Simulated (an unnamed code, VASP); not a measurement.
# LiBr in VASP and in the unnamed code

```
CELL_PARAMETERS angstrom
0.00000 2.75065 2.75065
2.75065 0.00000 2.75065
2.75065 2.75065 0.00000
ATOMIC_POSITIONS crystal
Li 0.00000 0.00000 0.00000
Br 0.50000 0.54500 0.50000
```

Alike in both runs: task single point; functional PBE; dispersion D4; k mesh 4 × 4 × 4; no spin polarisation.

|  | VASP | unnamed code |
| --- | --- | --- |
| version | VASP 6.6.1 | unnamed code |
| potentials or method | VASP PAW PBE potentials, release 64 (Li_sv, Br), cutoff 750 eV | plane waves, PAW |
| occupations | gaussian, width 0.01 eV | fixed |
| valence electrons in the cell | 10 | 10 |

|  | VASP | unnamed code | unnamed code less VASP |
| --- | --- | --- | --- |
| gap on the k mesh at the Fermi level (eV) | 4.93 | 4.93 | -0.004 |
| rms of the force components (eV/Å) | 0.052 | 0.052 | +0.0005 |

Atom by atom the forces differ by 0.000 eV/Å (rms over components).

The k mesh is coarse, so the values compare programs but aren't converged.
